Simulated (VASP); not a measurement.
A run of VASP 6.6.1 is set up as follows.

Contents of POSCAR:

```
Re
1.0
   -2.1815587009      2.1815587009      1.1279188414
    2.1815587009     -2.1815587009      1.1279188414
    2.1815587009      2.1815587009     -1.1279188414
Re
2
Direct
   -0.3750000000     -0.1250000000     -0.2500000000
    0.3750000000      0.1250000000      0.2500000000
```

File INCAR.step1:

```
PREC     = Accurate       # precision mode
ENCUT    = 600            # plane-wave cutoff, eV
ISMEAR   = -1             # smearing method
SIGMA    = 0.1            # smearing width, eV
LREAL    = F              # projectors in reciprocal space
LASPH    = T              # aspherical terms in the spheres
NELM     = 100            # most SCF steps
GGA      = PE             # functional
ALGO     = Normal         # electronic algorithm
EDIFF    = 1E-4           # SCF threshold, eV
LWAVE    = T              # write WAVECAR
LCHARG   = F              # write CHGCAR
```

Contents of INCAR.step2:

```
PREC     = Accurate       # precision mode
ENCUT    = 600            # plane-wave cutoff, eV
EDIFF    = 1E-6           # SCF threshold, eV
ISMEAR   = -1             # smearing method
SIGMA    = 0.1            # smearing width, eV
LREAL    = F              # projectors in reciprocal space
LASPH    = T              # aspherical terms in the spheres
NELM     = 100            # most SCF steps
ALGO     = Normal         # electronic algorithm
ISIF     = 4              # what is computed and relaxed
LWAVE    = F              # write WAVECAR
LCHARG   = F              # write CHGCAR
METAGGA  = R2SCAN         # meta-GGA
LMIXTAU  = T            
IBRION   = 2              # ionic algorithm
NSW      = 50             # ionic steps
EDIFFG   = -0.005         # ionic threshold
ISTART   = 1
```

The input KPOINTS:

```
Automatic mesh
0
Gamma
  18 18 18
```

Potentials or basis: VASP PAW PBE potentials, release 64 (Re).

Launch:

```console
$ cat potpaw_PBE.64/Re/POTCAR > POTCAR
$ cp INCAR.step1 INCAR
$ mpirun -np 1 vasp_std > vasp.out
$ cp INCAR.step2 INCAR
$ mpirun -np 1 vasp_std > vasp.out
```

Estimate the band gap on the k mesh.

zero (bands 7 and 8 overlap by 3.93 eV).

Final structure:
```
Re
1.0
    -2.17058    2.17058    1.13935
     2.17058   -2.17058    1.13935
     2.17058    2.17058   -1.13935
Re
2
Direct
  0.62500 0.87500 0.75000
  0.37500 0.12500 0.25000
```

Caveat: spin-orbit coupling is left out, which moves the levels of the heavy elements.

Timing: the r2SCAN cell relaxation behind this (2 atoms in its input) took 21 min on one MPI rank of Intel Xeon 8259CL. The host was shared with other jobs.
